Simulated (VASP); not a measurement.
I: single point with PBE

Crystal: I.

```
I
1.0
     5.02763    0.54027    0.00000
     2.48030    4.40649    0.00000
     0.00000    0.00000    9.83327
I
4
Direct
  0.84178 0.15822 0.87800
  0.34178 0.65822 0.62200
  0.15822 0.84178 0.12200
  0.65822 0.34178 0.37800
```

| Property | Result |
| --- | --- |
| Program | VASP 6.6.1 |
| Task | single point |
| Functional | PBE |
| Potentials or basis | VASP PAW PBE potentials, release 64 (I) |
| Cutoff | 520 eV |
| k mesh | 6 × 6 × 2 |
| Occupations | gaussian, width 0.01 eV |
| Spin | no spin polarisation |

```yaml
Pressure: 0.0 GPa
Largest_force: 0.020 eV/Å
Band_gap_on_the_k_mesh: 1.06 eV (least direct gap 1.08 eV)
```

Forces on the atoms (eV/Å):
```
I    0.005 -0.008  0.017
I    0.005 -0.008 -0.017
I   -0.005  0.008 -0.017
I   -0.005  0.008  0.017
```

Levels at points of the mesh, in eV from the valence-band top:
```csv
k point,band 10,band 11,band 12,band 13,band 14,band 15,band 16,band 17,band 18,band 19
"(0.00, 0.00, 0.00)",-1.35,-1.29,-0.76,-0.56,0.00,1.08,1.87,4.65,5.25,5.48
"(0.50, 0.00, 0.00)",-1.75,-1.41,-1.41,-0.70,-0.70,2.14,2.14,5.50,5.50,7.07
"(0.50, 0.50, 0.00)",-1.56,-1.51,-1.32,-0.61,-0.14,1.06,1.80,5.22,6.27,6.58
"(0.00, 0.00, 0.50)",-1.61,-0.88,-0.88,-0.30,-0.30,1.29,1.29,5.10,5.10,6.07
"(0.50, 0.00, 0.50)",-1.79,-0.73,-0.73,-0.02,-0.02,1.39,1.39,5.84,5.84,6.45
"(0.50, 0.50, 0.50)",-1.67,-0.95,-0.95,-0.69,-0.69,1.27,1.27,6.15,6.15,7.09
```

Wall time 3.3 min on 1 thread of Oxide Virtual Turin-like Processor, with other jobs on the host, peak memory 0.34 GiB.

Caveat: spin-orbit coupling is left out, which moves the levels of the heavy elements. A k mesh can miss the band edges.
